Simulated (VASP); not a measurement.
**TaO2: single point with PBE+D3(BJ)**

System: TaO2, a slab with vacuum.

```xyz
3
Lattice="2.9660 0.0000 0.0000 -1.4830 2.5686 0.0000 0.0000 0.0000 32.0000" Properties=species:S:1:pos:R:3 pbc="T T T"
Ta    0.0000    0.0000   16.0000
O     0.0000    1.7124   17.1215
O     0.0000    1.7124   14.8785
```

* Program: VASP 6.6.1
* Task: single point
* Functional: PBE
* Dispersion: D3(BJ)
* Potentials or basis: VASP PAW PBE potentials, release 64 (Ta_pv, O)
* Cutoff: 520 eV
* k mesh: 18 × 18 × 1
* Occupations: gaussian, width 0.1 eV
* Spin: no spin polarisation

```yaml
Largest_force: 2.003 eV/Å
Band_gap_on_the_k_mesh: zero (an odd number of electrons rules out a gap without spin polarisation)
Dispersion_energy_per_atom: -0.143 eV
```

Forces on the atoms (eV/Å):
```
Ta   0.000  0.000  0.000
O    0.000  0.000  2.003
O    0.000  0.000 -2.003
```

Levels at points of the mesh, in eV from the Fermi level:
```csv
k point,band 8,band 9,band 10,band 11,band 12,band 13,band 14,band 15
"(0.00, 0.00, 0.00)",-5.59,-4.02,-4.02,-2.25,1.97,3.43,4.22,4.22
"(0.50, 0.00, 0.00)",-5.30,-5.16,-3.67,-2.09,0.22,4.17,5.15,5.30
```

Run time: 6.9 min on 1 thread of Intel Xeon 8259CL, on a shared host, peak memory 0.47 GiB.

Caveat: spin-orbit coupling is left out, which moves the levels of the heavy elements; an odd number of electrons without spin polarisation forces a metal; a magnetic or distorted state may lie lower.
